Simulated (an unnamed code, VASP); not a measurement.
Al3HRu3: VASP beside the unnamed code

```
CELL_PARAMETERS angstrom
2.97641 0.00000 0.00000
0.00000 2.97641 0.00000
0.00000 0.00000 26.44102
ATOMIC_POSITIONS crystal
Ru 0.50000 0.50000 0.32147
Ru 0.50000 0.50000 0.43404
Ru 0.50000 0.50000 0.54750
Al 0.00000 0.00000 0.37775
Al 0.00000 0.00000 0.48957
Al 0.00000 0.00000 0.59499
H 0.00000 0.00000 0.76982
```

Alike in both runs: task single point; functional PBEsol; k mesh 10 × 10 × 1; occupations gaussian, width 0.1 eV; no spin polarisation.

|  | VASP | unnamed code |
| --- | --- | --- |
| version | VASP 6.6.1 | unnamed code |
| potentials or method | VASP PAW PBE potentials, release 64 (Ru_pv, Al, H) | scalar-relativistic, plane waves, PAW |
| plane-wave cutoff (eV) | 520 | 420 |
| valence electrons in the cell | 52 | 58 |

VASP gave:

* gap on the k mesh at the Fermi level (eV): none
* rms of the force components (eV/Å): 0.209

Task: Estimate the unnamed code's values.

Result: gap on the k mesh at the Fermi level (eV): none; rms of the force components (eV/Å): 0.210.

VASP's potentials were made for PBE, not for PBEsol. A gap of «none» marks a metal or a gap that the smearing closes. VASP's potentials hold 52 valence electrons a cell and the unnamed code's 58, so a difference there can come from the potentials and not from the codes.

How long it took:

|  | VASP | unnamed code |
| --- | --- | --- |
| wall time | not given | 87 s |
| run on | 1 core | 1 thread |
| processor | Intel Xeon Platinum 8559C (Emerald Rapids) | Intel Xeon at 2.5 GHz (Skylake/Cascade Lake) |
| launch command | `mpirun -np 1 vasp_std > vasp.out` | `dft run input.yaml --threads 1 --pin off --max-ram 2560MiB --backend cpu --events-out ev --progress --plain --runs-dir out` |

Each time is that of a single run on a host shared with other jobs, which can slow it. A time includes anything else that the run computed. The unnamed code was a development build. These times show the scale of the cost.
